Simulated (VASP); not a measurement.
# Ti3C2 (P6_3/mmc) in VASP: further runs, part 2 of 2

VASP 6.6.1. Earlier steps stand in the parts before.

### 3 Single point, PBEsol

This run uses another cell than the first one, of 12.01 Å³/atom.

INCAR reads:

```
SYSTEM = Ti3C2
PREC = Accurate
ENCUT = 520
EDIFF = 1E-6
ISMEAR = 0
SIGMA = 0.1
LREAL = .FALSE.
LASPH = .TRUE.
NELM = 80
ALGO = Normal
ISIF = 2
LWAVE = .FALSE.
LCHARG = .TRUE.
GGA = PS
LELF = .TRUE.
LVHAR = .TRUE.
NBANDS = 55
```

KPOINTS reads:

```
regular mesh
0
G
  12 12 4
  0 0 0
```

POSCAR reads:

```
Ti3C2
1.0
    3.0420899329      0.0000000000      0.0000000000
   -1.5210449665      2.6345271625      0.0000000000
    0.0000000000      0.0000000000     14.9846493705
Ti C
6 4
Direct
    0.3333333333      0.6666666667      0.8437914625
    0.6666666667      0.3333333333      0.3437914625
    0.6666666667      0.3333333333      0.1562085375
    0.3333333333      0.6666666667      0.6562085375
    0.0000000000      0.0000000000      0.0000000000
    0.0000000000      0.0000000000      0.5000000000
    0.6666666667      0.3333333333      0.9143810493
    0.3333333333      0.6666666667      0.4143810493
    0.6666666667      0.3333333333      0.5856189507
    0.3333333333      0.6666666667      0.0856189507
```

Potentials or basis: VASP PAW PBE potentials, release 64 (Ti_sv, C).

On the command line:

```sh
> cat potpaw_PBE.64/Ti_sv/POTCAR potpaw_PBE.64/C/POTCAR > POTCAR
> mpirun -np 1 vasp_std > vasp.out
```

Run time: 8.5 min. Hardware: 1 thread of Intel Xeon Platinum 8259CL at 2.50GHz (Skylake/Cascade Lake), shared host; peak memory 0.42 GiB.

The run converged. Its results:

```
Free energy            : -96.2391 eV
Pressure               : 0.2 GPa
Largest force          : 0.025 eV/Å
Band gap on the k mesh : zero (bands 44 and 45 overlap by 0.65 eV)
```

Forces on the atoms (eV/Å):
```
Ti   0.000  0.000 -0.025
Ti   0.000  0.000 -0.025
Ti   0.000  0.000  0.025
Ti   0.000  0.000  0.025
Ti   0.000  0.000  0.000
Ti   0.000  0.000  0.000
C    0.000  0.000  0.006
C    0.000  0.000  0.006
C    0.000  0.000 -0.006
C    0.000  0.000 -0.006
```

Levels at points of the mesh, in eV from the Fermi level:
```
           k point  band 41  band 42  band 43  band 44  band 45  band 46  band 47  band 48
(0.00, 0.00, 0.00)    -1.82    -1.74     0.18     0.33     0.33     0.48     0.48     0.48
(0.50, 0.00, 0.00)    -1.89    -1.78    -1.18    -1.16     0.30     0.58     1.85     2.07
(0.00, 0.00, 0.50)    -1.87    -1.87     0.33     0.33     0.40     0.40     0.40     0.40
(0.50, 0.00, 0.50)    -1.90    -1.90    -1.17    -1.17     0.43     0.43     2.00     2.00
```

Caveat: the PAW data sets were made with another functional, which shifts forces and pressure a little.

### 4 Single point, PBEsol

This run uses another cell than the first one, of 12.17 Å³/atom.

INCAR reads:

```
SYSTEM = Ti3C2
PREC = Accurate
ENCUT = 520
EDIFF = 1E-6
ISMEAR = 0
SIGMA = 0.1
LREAL = .False.
LASPH = .True.
NELM = 100
ALGO = Normal
ISIF = 2
LWAVE = .False.
LCHARG = .True.
GGA = PS
LELF = .True.
LVHAR = .True.
NBANDS = 55
```

KPOINTS reads:

```
Automatic mesh
0
Gamma
  12 12 4
  0 0 0
```

POSCAR reads:

```
Ti3C2
1.0
    3.0541394302      0.0000000000      0.0000000000
   -1.5270697151      2.6449623333      0.0000000000
    0.0000000000      0.0000000000     15.0693346905
Ti C
6 4
Direct
    0.3333333333      0.6666666667      0.8445764115
    0.6666666667      0.3333333333      0.3445764115
    0.6666666667      0.3333333333      0.1554235885
    0.3333333333      0.6666666667      0.6554235885
    0.0000000000      0.0000000000      0.0000000000
    0.0000000000      0.0000000000      0.5000000000
    0.6666666667      0.3333333333      0.9146625191
    0.3333333333      0.6666666667      0.4146625191
    0.6666666667      0.3333333333      0.5853374809
    0.3333333333      0.6666666667      0.0853374809
```

Potentials or basis: VASP PAW PBE potentials, release 64 (Ti_sv, C).

On the command line:

```sh
> cat potpaw_PBE.64/Ti_sv/POTCAR potpaw_PBE.64/C/POTCAR > POTCAR
> mpirun -np 1 vasp_std > vasp.out
```

OUTCAR:

```text
SYSTEM = Ti3C2
   PREC = Accurate
   ENCUT = 520
   EDIFF = 1E-6
   ISMEAR = 0
   LREAL = .False.
   LASPH = .True.
   NELM = 100
   ISIF = 2
   GGA = PS

 ion  position               nearest neighbor table
   1  0.333  0.667  0.845-   7 2.06   7 2.06   7 2.06   4 2.85
   2  0.667  0.333  0.345-   8 2.06   8 2.06   8 2.06   3 2.85
   3  0.667  0.333  0.155-  10 2.06  10 2.06  10 2.06   2 2.85
   4  0.333  0.667  0.655-   9 2.06   9 2.06   9 2.06   1 2.85
   5  0.000  0.000  0.000-   7 2.18  10 2.18   7 2.18  10 2.18   7 2.18  10 2.18
   6  0.000  0.000  0.500-   8 2.18   9 2.18   9 2.18   8 2.18   9 2.18   8 2.18
[... 1617 lines left out ...]
  external PRESSURE =     -18.0558174 kB  Pullay stress =       0.0000000 kB

 VOLUME and BASIS-vectors are now :
 -----------------------------------------------------------------------------
  energy-cutoff  :      520.00
  volume of cell :      121.73
      direct lattice vectors                 reciprocal lattice vectors
     3.054139430  0.000000000  0.000000000     0.327424475  0.189038609  0.000000000
    -1.527069715  2.644962333  0.000000000     0.000000000  0.378077218  0.000000000
     0.000000000  0.000000000 15.069334690     0.000000000  0.000000000  0.066359930

 POSITION                                       TOTAL-FORCE (eV/Angst)
 -----------------------------------------------------------------------------------
     -0.00000      1.76331     12.72720         0.000000      0.000000     -0.021123
      1.52707      0.88165      5.19254        -0.000000      0.000000     -0.021123
      1.52707      0.88165      2.34213        -0.000000     -0.000000      0.021123
     -0.00000      1.76331      9.87680         0.000000     -0.000000      0.021123
      0.00000      0.00000      0.00000        -0.000000     -0.000000      0.000000
      0.00000      0.00000      7.53467        -0.000000     -0.000000      0.000000
      1.52707      0.88165     13.78336        -0.000000     -0.000000     -0.000393
     -0.00000      1.76331      6.24869        -0.000000     -0.000000     -0.000393
      1.52707      0.88165      8.82065         0.000000     -0.000000      0.000393
     -0.00000      1.76331      1.28598        -0.000000      0.000000      0.000393
 -----------------------------------------------------------------------------------
    total drift:                               -0.000000      0.000000     -0.000000

  FREE ENERGIE OF THE ION-ELECTRON SYSTEM (eV)
  ---------------------------------------------------
  free  energy   TOTEN  =       -96.2303592268 eV

  energy  without entropy=      -96.2181563540  energy(sigma->0) =      -96.22425779
```

stdout:

```text
POSCAR found type information on POSCAR TiC
 POSCAR found :  2 types and      10 ions
 scaLAPACK will be used
 -----------------------------------------------------------------------------
|                                                                             |
|                                                                             |
|     You enforced a specific xc type in the INCAR file but a different       |
|     I HOPE YOU KNOW WHAT YOU ARE DOING!                                     |
|                                                                             |
 -----------------------------------------------------------------------------

 LDA part: xc-table for (Slater+PW92), standard interpolation
 POSCAR, INCAR and KPOINTS ok, starting setup
 FFT: planning ... GRIDC
 FFT: planning ... GRID_SOFT
 FFT: planning ... GRID
 WAVECAR not read
 entering main loop
```

Run time: 7.2 min. Hardware: 1 thread of Intel Xeon Platinum 8259CL at 2.50GHz (Skylake/Cascade Lake), shared host; peak memory 0.41 GiB.

What came out:

- Free energy: -96.2304 eV
- Pressure: -1.8 GPa
- Largest force: 0.021 eV/Å
- Band gap on the k mesh: zero (bands 44 and 45 overlap by 0.63 eV)

Forces in eV/Å, atoms in the order of the input:
```
Ti   0.000  0.000 -0.021
Ti   0.000  0.000 -0.021
Ti   0.000  0.000  0.021
Ti   0.000  0.000  0.021
Ti   0.000  0.000  0.000
Ti   0.000  0.000  0.000
C    0.000  0.000  0.000
C    0.000  0.000  0.000
C    0.000  0.000  0.000
C    0.000  0.000  0.000
```

Caveat: the PAW data sets were made with another functional, which shifts forces and pressure a little.

### 5 Summary

```tsv
cell	gap on the mesh (eV)	pressure (GPa)	largest force (eV/Å)
a = 3.030, b = 3.030, c = 14.904 Å, angles 90.0, 90.0, 120.0°, 10 atoms, atomic positions A	none	2.2	0.03
a = 3.042, b = 3.042, c = 14.985 Å, angles 90.0, 90.0, 120.0°, 10 atoms, atomic positions B	none	0.2	0.03
a = 3.054, b = 3.054, c = 15.069 Å, angles 90.0, 90.0, 120.0°, 10 atoms, atomic positions C	none	-1.8	0.02
```

Alike in all rows: task single point; level PBEsol; potentials or basis VASP PAW PBE potentials, release 64 (Ti_sv, C); no spin polarisation; k mesh 12 × 12 × 4; cutoff (eV) 520; smearing gaussian 0.1 eV.

Caveats: the PAW data sets were made with another functional, which shifts forces and pressure a little.

Absolute energies hang on the potentials; compare differences alone.
